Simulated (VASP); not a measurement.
# Si2Ni (MoSi2 type) (I4/mmm) in VASP: notebook

Runs on Si2Ni (MoSi2 type). Level: PBE. Tasks: single point, relaxation of cell and atoms.

All numbers are computed with VASP 6.6.1; they aren't measurements. Logs are shortened: lines on timing, memory, paths and dates and some standing lists are left out, and cuts for length are marked.

## Step 1: The cell of the first run

The structure is tetragonal, space group I4/mmm (No. 139). Conventional cell: a = 3.009 Å, b = 3.009 Å, c = 6.714 Å, α = 90.00°, β = 90.00°, γ = 90.00°. Within 3.1 Å of Ni (site symmetry 4/mmm) lie 10 Si at 2.23 to 2.41 Å and 4 Ni at 3.01 Å. Si (site symmetry 4mm) has 5 Ni at 2.23 to 2.41 Å and 9 Si at 2.25 to 3.01 Å within 3.1 Å.

## Step 2: Single point, PBE

INCAR reads:

```
SYSTEM = Si2Ni
  PREC = Accurate
  ENCUT = 520
  EDIFF = 1E-7
  ISMEAR = -1
  SIGMA = 0.1
  LREAL = .FALSE.
  LASPH = .TRUE.
  NELM = 80
  ALGO = Normal
  ISIF = 2
  LWAVE = .FALSE.
  LCHARG = .FALSE.
  GGA = PE
  NBANDS = 16
```

KPOINTS reads:

```
regular mesh
0
G
  16 16 16
  0 0 0
```

POSCAR reads:

```
Si2Ni
1.0
   -1.5045991276      1.5045991276      3.3567817650
    1.5045991276     -1.5045991276      3.3567817650
    1.5045991276      1.5045991276     -3.3567817650
Ni Si
1 2
Direct
    0.0000000000      0.0000000000      0.0000000000
    0.3327689429      0.3327689429      0.0000000000
   -0.3327689429     -0.3327689429      0.0000000000
```

Potentials or basis: VASP PAW PBE potentials, release 64 (Ni, Si).

The run is started by

```bash
cat potpaw_PBE.64/Ni/POTCAR potpaw_PBE.64/Si/POTCAR > POTCAR
mpirun -np 1 vasp_std > vasp.out
```

OUTCAR:

```text
SYSTEM = Si2Ni
   PREC = Accurate
   ENCUT = 520
   EDIFF = 1E-7
   ISMEAR = -1
   LREAL = .FALSE.
   LASPH = .TRUE.
   NELM = 80
   ISIF = 2
   GGA = PE

 ion  position               nearest neighbor table
   1  0.000  0.000  0.000-   2 2.23   3 2.23   3 2.41   2 2.41   3 2.41   3 2.41   3 2.41   2 2.41
                             2 2.41   2 2.41
   2  0.333  0.333  0.000-   1 2.23   3 2.25   3 2.40   3 2.40   3 2.40   3 2.40   1 2.41   1 2.41
                             1 2.41   1 2.41
   3  0.667  0.667  0.000-   1 2.23   2 2.25   2 2.40   2 2.40   2 2.40   2 2.40   1 2.41   1 2.41
                             1 2.41   1 2.41

  LATTYP: Found a body centered tetragonal cell.
 ALAT       =     3.0091982552
 C/A-ratio  =     2.2310140312

  Lattice vectors:

 A1 = (  -1.5045991276,   1.5045991276,   3.3567817650)
 A2 = (   1.5045991276,  -1.5045991276,   3.3567817650)
 A3 = (   1.5045991276,   1.5045991276,  -3.3567817650)

Analysis of symmetry for initial positions (statically):
=====================================================================
 Subroutine PRICEL returns:
 Original cell was already a primitive cell.

 Routine SETGRP: Setting up the symmetry group for a
 body centered tetragonal supercell.

 Subroutine GETGRP returns: Found 16 space group operations
 (whereof 16 operations were pure point group operations)
 out of a pool of 16 trial point group operations.

The static configuration has the point symmetry D_4h.

Analysis of symmetry for dynamics (positions and initial velocities):
=====================================================================
 Subroutine PRICEL returns:
 Original cell was already a primitive cell.

 Routine SETGRP: Setting up the symmetry group for a
 body centered tetragonal supercell.

 Subroutine GETGRP returns: Found 16 space group operations
 (whereof 16 operations were pure point group operations)
 out of a pool of 16 trial point group operations.

The dynamic configuration has the point symmetry D_4h.

 Subroutine INISYM returns: Found 16 space group operations
 (whereof 16 operations are pure point group operations),
 and found     1 'primitive' translations

----------------------------------------------------------------------------------------

                                     Primitive cell
[... 91 lines left out ...]
   ENCUT  =  520.0 eV  38.22 Ry    6.18 a.u.   7.39  7.39  7.39*2*pi/ulx,y,z
   NELM   =     80;   NELMIN=  2; NELMDL= -5     # of ELM steps
   EDIFF  = 0.1E-06   stopping-criterion for ELM
   LREAL  =      F    real-space projection
   EDIFFG = 0.1E-05   stopping-criterion for IOM
   NSW    =      0    number of steps for IOM
   IBRION =     -1    ionic relax: 0-MD 1-quasi-New 2-CG
   NFREE  =      0    steps in history (QN), initial steepest desc. (CG)
   ISIF   =      2    stress and relaxation
   ISYM   =      2    0-nonsym 1-usesym 2-fastsym
   POTIM  = 0.5000    time-step for ionic-motion
   TEBEG  =    0.0;   TEEND  =   0.0 temperature during run
   PSTRESS=    0.0 pullay stress
   NELECT =      18.0000    total number of electrons
   NUPDOWN=      -1.0000    fix difference up-down
   EMIN   =  10.00;   EMAX   =-10.00  energy-range for DOS
   EFERMI =   0.00;   METHOD = LEGACY
   ISMEAR =    -1;   SIGMA  =   0.10  broadening in eV -4-tet -1-fermi 0-gaus
   EFERMI_NEDOS =   21; number of points for ismear=-14 and -15
   IALGO  =     38    algorithm
   IMIX   =      4    mixing-type and parameters
     AMIX     =   0.40;   BMIX     =  1.00
     AMIX_MAG =   1.60;   BMIX_MAG =  1.00
  volume/ion in A,a.u.               =      10.13        68.38
  Fermi-wavevector in a.u.,A,eV,Ry     =   1.374751  2.597903 25.714205  1.889941
  Thomas-Fermi vector in A             =   2.500149
   LORBIT       =      0    0 simple, 1 ext, 2 COOP (PROOUT), +10 PAW based schemes
   GGA     = PE    functional components
   LHFCALC =     F    Hartree Fock is set to
   AEXX    =    0.0000 exact exchange contribution
   IVDW    =     0    specifies the selected vdW correction
   LEPSILON=     F    determine dielectric tensor
   LRPA    =     F    only Hartree local field effects (RPA)
 non-spin polarized calculation
  energy-cutoff  :      520.00
  volume of cell :       30.40
 maximum number of plane-waves:       841
 NGX is ok and might be reduce to    30

 number of electron      18.0000002 magnetization

 Free energy of the ion-electron system (eV)
  ---------------------------------------------------
  ext. energy  EPLUGINS =         0.00000000
  ---------------------------------------------------
  free energy    TOTEN  =       -15.18428635 eV

  energy without entropy =      -15.13317270  energy(sigma->0) =      -15.15872952

 E-fermi :  14.6377     XC(G=0): -13.0014

 val. band max:       14.6298012424   @ k =  -0.0625   0.3125   0.0625
 cond. band min:      14.6418502371   @ k =  -0.3750   0.1250  -0.0000
 fundamental gap:      0.0120489947
 Fermi energy:        14.6376793818

 k-point     1 :       0.0000    0.0000    0.0000
  band No.  band energies     occupation
      1      -1.9462      2.00000
      2       7.3997      2.00000
      3       9.9592      2.00000
      4       9.9592      2.00000
      5      10.1954      2.00000
      6      11.2779      2.00000
[... 433 lines left out ...]
      3       9.7773      2.00000
      4       9.8303      2.00000
      5      10.1864      2.00000
      6      11.2635      2.00000
[... 8 lines left out ...]
     15      23.8167      0.00000
     16      24.1339      0.00000

 [... further k-points ...]

------------------------ aborting loop because EDIFF is reached ----------------------------------------

  FORCE on cell =-STRESS in cart. coord.  units (eV):
  Direction    XX          YY          ZZ          XY          YZ          ZX
  --------------------------------------------------------------------------------------
  -------------------------------------------------------------------------------------
  Total       10.3962097     10.3962097     10.4315325      0.0000000      0.0000000      0.0000000
  in kB      547.9752017    547.9752017    549.8370314      0.0000000      0.0000000      0.0000000
  external PRESSURE =     548.5958116 kB  Pullay stress =       0.0000000 kB

 VOLUME and BASIS-vectors are now :
 -----------------------------------------------------------------------------
  energy-cutoff  :      520.00
  volume of cell :       30.40
      direct lattice vectors                 reciprocal lattice vectors
    -1.504599128  1.504599128  3.356781765     0.000000000  0.332314429  0.148952191
     1.504599128 -1.504599128  3.356781765     0.332314429  0.000000000  0.148952191
     1.504599128  1.504599128 -3.356781765     0.332314429  0.332314429  0.000000000

 POSITION                                       TOTAL-FORCE (eV/Angst)
 -----------------------------------------------------------------------------------
      0.00000      0.00000      0.00000        -0.000000     -0.000000      0.000000
      0.00000      0.00000      2.23407         0.000000      0.000000      0.001576
      0.00000      0.00000      4.47950        -0.000000     -0.000000     -0.001576
 -----------------------------------------------------------------------------------
    total drift:                               -0.000000     -0.000000      0.000000

  FREE ENERGIE OF THE ION-ELECTRON SYSTEM (eV)
  ---------------------------------------------------
  free  energy   TOTEN  =       -15.1842863453 eV

  energy  without entropy=      -15.1331726972  energy(sigma->0) =      -15.15872952
```

stdout:

```text
POSCAR found type information on POSCAR NiSi
 POSCAR found :  2 types and       3 ions
 scaLAPACK will be used
 LDA part: xc-table for (Slater+PW92), standard interpolation
 POSCAR, INCAR and KPOINTS ok, starting setup
 FFT: planning ... GRIDC
 FFT: planning ... GRID_SOFT
 FFT: planning ... GRID
 WAVECAR not read
 entering main loop
```

Wall time 2.1 min (1 thread of Intel Xeon 6975P-C (Granite Rapids), shared host); peak memory 0.3 GiB.

What came out:

* Free energy: -15.1843 eV
* Pressure: 54.9 GPa
* Band gap on the k mesh: zero (bands 9 and 10 overlap by 2.82 eV)

Levels at points of the mesh, in eV from the Fermi level:
```csv
k point,band 7,band 8,band 9,band 10,band 11,band 12
"(0.00, 0.00, 0.00)",-3.26,-0.46,1.84,1.84,2.24,2.24
"(0.50, 0.00, 0.00)",-3.73,-2.49,-0.03,2.44,3.68,4.20
"(0.50, 0.50, 0.00)",-4.02,-2.51,-2.06,-0.98,-0.34,4.13
"(0.50, 0.50, 0.50)",-3.19,-2.20,-2.20,2.93,3.10,9.26
```

Caveat: the cell stands under pressure.

## Step 3: Single point, PBE

INCAR reads:

```
SYSTEM = Si2Ni
ALGO = Normal
EDIFF = 1E-7
ENCUT = 520
GGA = PE
ISIF = 2
ISMEAR = -1
LASPH = .TRUE.
LCHARG = .FALSE.
LREAL = .FALSE.
LWAVE = .FALSE.
NBANDS = 16
NELM = 100
PREC = Accurate
SIGMA = 0.1
```

KPOINTS reads:

```
k-points
0
G
  16 16 16
  0 0 0
```

POSCAR reads:

```
Si2Ni
1.0
   -1.5047610375      1.5047610375      3.3554244099
    1.5047610375     -1.5047610375      3.3554244099
    1.5047610375      1.5047610375     -3.3554244099
Ni Si
1 2
Direct
    0.0000000000      0.0000000000      0.0000000000
    0.3327346726      0.3327346726      0.0000000000
   -0.3327346726     -0.3327346726      0.0000000000
```

Potentials or basis: VASP PAW PBE potentials, release 64 (Ni, Si).

The run is started by

```bash
cat potpaw_PBE.64/Ni/POTCAR potpaw_PBE.64/Si/POTCAR > POTCAR
mpirun -np 1 vasp_std > vasp.out
```

It took 1.7 min on 1 thread of Intel Xeon 6975P-C (Granite Rapids), shared host; peak memory 0.3 GiB.

The run converged. Its results:

| Item | Value |
| --- | --- |
| Free energy | -15.1823 eV |
| Pressure | 55.0 GPa |
| Largest force | 0.009 eV/Å |
| Band gap on the k mesh | zero (bands 9 and 10 overlap by 2.82 eV) |

Forces in eV/Å, atoms in the order of the input:
```
Ni   0.000  0.000  0.000
Si   0.000  0.000  0.009
Si   0.000  0.000 -0.009
```

Stress tensor (GPa, compression positive):
```
54.84  0.00  0.00
 0.00 54.84  0.00
 0.00  0.00 55.18
```

Levels at points of the mesh, in eV from the Fermi level:
| k point | band 6 | band 7 | band 8 | band 9 | band 10 | band 11 | band 12 | band 13 |
| --- | --- | --- | --- | --- | --- | --- | --- | --- |
| (0.00, 0.00, 0.00) | -3.35 | -3.26 | -0.46 | 1.84 | 1.84 | 2.24 | 2.24 | 2.42 |
| (0.50, 0.00, 0.00) | -4.46 | -3.73 | -2.49 | -0.03 | 2.44 | 3.67 | 4.20 | 7.04 |
| (0.50, 0.50, 0.00) | -4.46 | -4.02 | -2.51 | -2.06 | -0.98 | -0.35 | 4.13 | 4.45 |
| (0.50, 0.50, 0.50) | -3.63 | -3.19 | -2.21 | -2.21 | 2.92 | 3.10 | 9.28 | 9.48 |

Caveat: the cell stands under pressure. Spin polarisation is off, so any magnetic state and its effect on volume and gap are missing.

## Step 4: Relaxation of cell and atoms, PBE, target pressure 55 GPa, at which the enthalpy is minimised

INCAR reads:

```
PREC     = Accurate       # precision mode
ENCUT    = 600            # plane-wave cutoff, eV
EDIFF    = 1E-6           # SCF threshold, eV
ISMEAR   = -1             # smearing method
SIGMA    = 0.1            # smearing width, eV
LREAL    = F              # projectors in reciprocal space
LASPH    = T              # aspherical terms in the spheres
NELM     = 60             # most SCF steps
ALGO     = Normal         # electronic algorithm
ISIF     = 3              # what is computed and relaxed
LWAVE    = F              # write WAVECAR
LCHARG   = F              # write CHGCAR
GGA      = PE             # functional
IBRION   = 2              # ionic algorithm
NSW      = 32             # ionic steps
EDIFFG   = -0.005         # ionic threshold
PSTRESS  = 550.0
```

KPOINTS reads:

```
regular mesh
0
Gamma
  16 16 16
```

POSCAR reads:

```
Si2Ni
1.0
   -1.5045991276      1.5045991276      3.3567817650
    1.5045991276     -1.5045991276      3.3567817650
    1.5045991276      1.5045991276     -3.3567817650
Ni Si
1 2
Direct
    0.0000000000      0.0000000000      0.0000000000
    0.3327689429      0.3327689429      0.0000000000
   -0.3327689429     -0.3327689429      0.0000000000
```

The run is started by

```bash
cat potpaw_PBE.64/Ni/POTCAR potpaw_PBE.64/Si/POTCAR > POTCAR
mpirun -np 1 vasp_std > vasp.out
```

Run time: 2.9 min. Hardware: 1 thread of Intel Xeon 6975P-C (Granite Rapids), shared host; peak memory 0.33 GiB.

The run converged. Its results:

```
Free energy                                                : -15.1807 eV
Relaxed volume                                             : 10.13 Å³/atom
Relaxed cell                                               : a = 3.975 Å, b = 3.975 Å, c = 3.975 Å, α = 135.53°, β = 135.53°, γ = 64.71°
Space group after relaxing (to 0.1 Å)                      : I4/mmm (No. 139)
Energy change on relaxing (the run minimises the enthalpy) : +1.2 meV/atom
Ionic steps                                                : 6
Pressure after relaxing                                    : 55.0 GPa
Band gap on the k mesh                                     : zero (bands 9 and 10 overlap by 2.83 eV)
```

The path:
| step | energy change (eV) | largest force (eV/Å) | pressure (GPa) | volume (Å³) |
| --- | --- | --- | --- | --- |
| 1 | 0.0000 | 0.0019 | 54.81 | 30.40 |
| 2 | 0.0180 | 0.0004 | 55.43 | 30.34 |
| 3 | 0.0066 | 0.0013 | 55.06 | 30.38 |
| 4 | 0.0059 | 0.0014 | 55.06 | 30.38 |
| 5 | 0.0038 | 0.0017 | 55.04 | 30.39 |
| 6 | 0.0036 | 0.0006 | 54.96 | 30.39 |

Final structure:
```xyz
3
Lattice="-1.5041 1.5041 3.3579 1.5041 -1.5041 3.3579 1.5041 1.5041 -3.3579" Properties=species:S:1:pos:R:3 pbc="T T T"
Ni    0.0000    0.0000    6.7158
Si    1.5041    1.5041   -1.1230
Si    0.0000    0.0000    4.4809
```

Levels at points of the mesh, in eV from the Fermi level:
| k point | band 7 | band 8 | band 9 | band 10 | band 11 | band 12 |
| --- | --- | --- | --- | --- | --- | --- |
| (0.00, 0.00, 0.00) | -3.26 | -0.46 | 1.85 | 1.85 | 2.24 | 2.24 |
| (0.50, 0.00, 0.00) | -3.73 | -2.49 | -0.03 | 2.45 | 3.68 | 4.20 |
| (0.50, 0.50, 0.00) | -4.02 | -2.51 | -2.06 | -0.98 | -0.34 | 4.12 |
| (0.50, 0.50, 0.50) | -3.19 | -2.20 | -2.20 | 2.93 | 3.11 | 9.25 |

Caveat: the cell is relaxed towards a set pressure, so the run minimises the enthalpy, not the energy. Spin polarisation is off, so any magnetic state and its effect on volume and gap are missing.

## Step 5: Overview

```csv
task,cell,cutoff (eV),gap on the mesh (eV),pressure (GPa)
single point,"a = 3.974 Å, angles 135.5, 135.5, 64.7°, 3 atoms",520,none,54.9
single point,"a = 3.973 Å, angles 135.5, 135.5, 64.8°, 3 atoms",520,none,55.0
relaxation of cell and atoms,"relaxed to 55 GPa from a = 3.974 Å, angles 135.5, 135.5, 64.7°, 3 atoms",600,none,55.0
```

Alike in all rows: level PBE; potentials or basis VASP PAW PBE potentials, release 64 (Ni, Si); no spin polarisation; k mesh 16 × 16 × 16; smearing fermi-dirac 0.1 eV.

Caveats: the cell stands under pressure (at least some runs); the cell is relaxed towards a set pressure, so the run minimises the enthalpy, not the energy (at least some runs).

Absolute energies hang on the potentials; compare differences alone.
